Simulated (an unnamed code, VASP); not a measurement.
CsCl: VASP beside the unnamed code

```
CELL_PARAMETERS angstrom
0.00000 3.49826 3.49826
3.49826 0.00000 3.49826
3.49826 3.49826 0.00000
ATOMIC_POSITIONS crystal
Cs 0.00000 0.00000 0.00000
Cl 0.50000 0.50000 0.50000
```

Change from the starting cell: volume scaled by 0.99.

Alike in both runs: task single point; functional LDA; k mesh 6 × 6 × 6; occupations fermi-dirac, width 0.02 eV; no spin polarisation.

|  | VASP | unnamed code |
| --- | --- | --- |
| version | VASP 6.6.1 | unnamed code |
| potentials or method | VASP PAW LDA potentials, release 64 (Cs_sv, Cl), cutoff 500 eV | all-electron LAPW, scalar-relativistic |

|  | VASP | unnamed code | unnamed code less VASP |
| --- | --- | --- | --- |
| gap on the k mesh at the Fermi level (eV) | 4.50 | 4.50 | -0.001 |
| pressure (GPa) | -1.6 | -1.6 | -0.01 |

LDA's correlation is that of Perdew and Zunger in VASP and of Perdew and Wang (1992) in the unnamed code. The unnamed code ran all-electron here, and VASP with PAW potentials.

Spin-orbit coupling is off throughout.

Cost of the runs:

- unnamed code: 6.7 s of wall time on 1 thread of an Arm Neoverse V1, started by `dft run input.yaml --threads 1 --pin off --max-ram 3072MiB --backend cpu --events-out ev --progress --plain --runs-dir out`.

Each run was timed once on a shared host, so it is rough. A time includes anything else that the run computed. The unnamed code was a development build. These times show the scale of the cost.
